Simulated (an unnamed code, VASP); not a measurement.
**Two plane-wave programs on Ni**

Contents of INCAR:

```
ALGO = Normal
EDIFF = 1E-6
ENCUT = 520
ISIF = 2
ISMEAR = 1
ISPIN = 2
LASPH = T
LCHARG = F
LMAXMIX = 4
LORBIT = 11
LREAL = F
LWAVE = F
MAGMOM = 0.607
NBANDS = 15
NELM = 150
PREC = Accurate
SIGMA = 0.03
```

KPOINTS

```
k-points
0
Gamma
  16 16 16
```

The input POSCAR:

```
Ni
1.0
    0.0000000000      1.7124646296      1.7124646296
    1.7124646296      0.0000000000      1.7124646296
    1.7124646296      1.7124646296      0.0000000000
Ni
1
Direct
    0.0000000000      0.0000000000      0.0000000000
```

Input for the unnamed code:

```yaml
crystal:
  lattice:
    - [0.0, 1.7124646296, 1.7124646296]
    - [1.7124646296, 0.0, 1.7124646296]
    - [1.7124646296, 1.7124646296, 0.0]
  atoms:
    - { symbol: Ni, position: [0.0, 0.0, 0.0], spin: 0.607 }
hamiltonian:
  xc: lda
  pseudopotentials:
    kind: paw
    paw:
      Ni: "pseudopotentials/Ni.paw"
basis:
  ecutwfc: 420
  fft_grid_basis: typed
kpoints:
  mp_grid: { grid: [16, 16, 16], shift: [0, 0, 0] }
magnetization:
  spin_polarized: true
scf:
  occupations: { method: methfessel_paxton, width: 0.03 }
  lower_state_search: "off"
output:
  stress: true
  write_density: true
  write_potential: true
  elf: true
  volumetric_format: npy
```

Alike in both runs: task single point; functional LDA; k mesh 16 × 16 × 16; occupations methfessel-paxton of order 1, width 0.03 eV; collinear spin.

```csv
,VASP,unnamed code
version,VASP 6.6.1,unnamed code
potentials or method,"VASP PAW LDA potentials, release 64 (Ni), cutoff 520 eV","plane waves (420 eV) with PAW, scalar-relativistic"
valence electrons in the cell,10,18
```

```tsv
	VASP	unnamed code	unnamed code less VASP
pressure (GPa)	-0.7	-0.6	+0.05
net moment per atom (μB)	0.57	0.57	0.000
size of the moment on the site where the two differ most (μB)	0.57	0.59	+0.025
```

LDA's correlation is that of Perdew and Zunger in VASP and of Perdew and Wang (1992) in the unnamed code. Site moments also hang on the region over which each program counts them. VASP's potentials hold 10 valence electrons a cell and the unnamed code's 18, so a difference there can come from the potentials and not from the codes. The unnamed code's warnings: stability check not made.

Cost of the runs:

|  | unnamed code | VASP |
| --- | --- | --- |
| wall time | 2.3 s | not given |
| run on | 2 threads | 1 core |
| processor | Arm Neoverse V2 | Intel Xeon Platinum 8488C (Sapphire Rapids) |
| launch command | `dft run input.yaml --threads 2 --pin off --max-ram 5120MiB --backend cpu --events-out ev --progress --plain --runs-dir out` | `mpirun -np 1 vasp_std > vasp.out` |

Each time is that of a single run on a shared host, so it is rough. A time includes anything else that the run computed. The unnamed code was a development build.
